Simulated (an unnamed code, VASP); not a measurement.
## Zr3Si: VASP beside the unnamed code

INCAR

```
PREC     = Accurate       # precision mode
ENCUT    = 520            # plane-wave cutoff, eV
EDIFF    = 1E-6           # SCF threshold, eV
ISMEAR   = 0              # smearing method
SIGMA    = 0.1            # smearing width, eV
LREAL    = False          # projectors in reciprocal space
LASPH    = True           # aspherical terms in the spheres
NELM     = 60             # most SCF steps
ALGO     = Normal         # electronic algorithm
ISIF     = 2              # what is computed and relaxed
LWAVE    = False          # write WAVECAR
LCHARG   = True           # write CHGCAR
GGA      = PE             # functional
LELF     = True           # ELF
LVHAR    = True         
NBANDS   = 28             # bands
```

KPOINTS

```
regular mesh
0
Gamma
  6 6 2
```

Contents of POSCAR:

```
Zr3Si
1.0
    3.1889848100      0.0000000000      0.0000000000
    0.0000000000      3.1889848100      0.0000000000
    0.0000000000      0.0000000000      8.3383749300
Zr Si
3 1
Direct
    0.5000000000      0.5000000000      0.7621681700
    0.0000000000      0.0000000000      0.5000000000
    0.5000000000      0.5000000000      0.2378318300
    0.0000000000      0.0000000000      0.0000000000
```

Input for the unnamed code:

```yaml
crystal:
  lattice:
    - [3.18898481, 0.0, 0.0]
    - [0.0, 3.18898481, 0.0]
    - [0.0, 0.0, 8.33837493]
  atoms:
    - { symbol: Zr, position: [0.5, 0.5, 0.76216817] }
    - { symbol: Zr, position: [0.0, 0.0, 0.5] }
    - { symbol: Zr, position: [0.5, 0.5, 0.23783183] }
    - { symbol: Si, position: [0.0, 0.0, 0.0] }
basis:
  ecutwfc: 420
kpoints:
  mp_grid: { grid: [6, 6, 2] }
hamiltonian:
  xc: pbe
scf:
  occupations: { method: gaussian, width: 0.1 }
  lower_state_search: "off"
output:
  forces: true
  stress: true
  eigenvalues: true
```

Change from the starting cell: species swapped into the Tm3Mg type (P4/mmm, No. 123).

Alike in both runs: task single point; functional PBE; k mesh 6 × 6 × 2; occupations gaussian, width 0.1 eV; no spin polarisation.

|  | VASP | unnamed code |
| --- | --- | --- |
| version | VASP 6.6.1 | unnamed code |
| potentials or method | VASP PAW PBE potentials, release 64 (Zr_sv, Si), cutoff 520 eV | scalar-relativistic, plane waves, PAW |
| valence electrons in the cell | 40 | 40 |

The unnamed code gave:

```
gap on the k mesh at the Fermi level (eV) : none
pressure (GPa)                            : -1.8
rms of the force components (eV/Å)        : 0.472
```

What did VASP give for the same quantities?

gap on the k mesh at the Fermi level (eV): none; pressure (GPa): -1.8; rms of the force components (eV/Å): 0.471.

Atom by atom the forces differ by 0.000 eV/Å (rms over components). A gap of «none» marks a metal or a gap that the smearing closes.

The k mesh is coarse, so the values compare programs but aren't converged.

Cost of the runs:

|  | VASP | unnamed code |
| --- | --- | --- |
| wall time | not given | 5.6 s |
| run on | 1 core | 1 thread |
| processor | AMD EPYC 7R13 (Zen 3) | AMD EPYC (Zen 3) |
| launch command | `mpirun -np 1 vasp_std > vasp.out` | `dft run input.yaml --threads 1 --pin off --max-ram 2560MiB --backend cpu --events-out ev --progress --plain --runs-dir out` |

Each run was timed once on a host shared with other jobs, which can slow it. A time includes anything else that the run computed. The unnamed code was a development build. These times show the scale of the cost.
